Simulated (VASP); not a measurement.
## GaP: single point with PBE

GaP, a slab with vacuum:

```
Ga P
1.0
     3.89332    0.00000    0.00000
     0.00000    5.50598    0.00000
     0.00000    0.00000   19.89330
Ga P
3 3
Direct
  0.25000 0.08879 0.41936
  0.75000 0.66662 0.50001
  0.25000 0.08880 0.58064
  0.75000 0.87332 0.39163
  0.25000 0.40915 0.50000
  0.75000 0.87332 0.60837
```

```yaml
Program: VASP 6.6.1
Task: single point
Functional: PBE
Potentials_or_basis: VASP PAW PBE potentials, release 64 (Ga_d, P)
Cutoff: 520 eV
k_mesh: 8 × 6 × 1
Occupations: fermi-dirac, width 0.02 eV
Spin: no spin polarisation
Dipole_correction: yes
Electric_field_eV/Å: -0.1 eV/Å
Further_INCAR_settings: ALGO = Normal; EDIFF = 1e-07; NBANDS = 36; EFIELD = -0.1
```

```yaml
Largest_force: 0.030 eV/Å
Band_gap_on_the_k_mesh: 0.51 eV (least direct gap 0.92 eV)
```

Forces in eV/Å, atoms in the order of the input:
```
Ga   0.000 -0.004  0.008
Ga   0.000  0.006  0.022
Ga   0.000 -0.023  0.019
P    0.000  0.011 -0.013
P    0.000  0.004 -0.013
P    0.000  0.006 -0.023
```

Levels at points of the mesh, in eV from the valence-band top:
```csv
k point,band 23,band 24,band 25,band 26,band 27,band 28,band 29,band 30,band 31,band 32
"(0.00, 0.00, 0.00)",-1.95,-0.83,-0.77,-0.70,0.00,1.70,1.93,2.95,3.11,3.96
"(0.50, 0.00, 0.00)",-1.89,-1.83,-1.41,-1.27,-0.41,0.51,2.11,3.13,3.19,3.72
"(0.00, 0.50, 0.00)",-1.20,-1.05,-0.88,-0.79,-0.22,1.19,2.22,2.76,3.68,3.77
"(0.50, 0.50, 0.00)",-2.42,-2.27,-1.85,-0.54,-0.36,1.12,3.10,3.28,3.50,3.80
```

It took 14 min on 1 thread of Intel(R) Xeon(R) Platinum 8488C (Sapphire Rapids), with other jobs on the host, peak memory 0.59 GiB.

Caveat: semilocal functionals underestimate gaps, and a narrow one can read as zero.
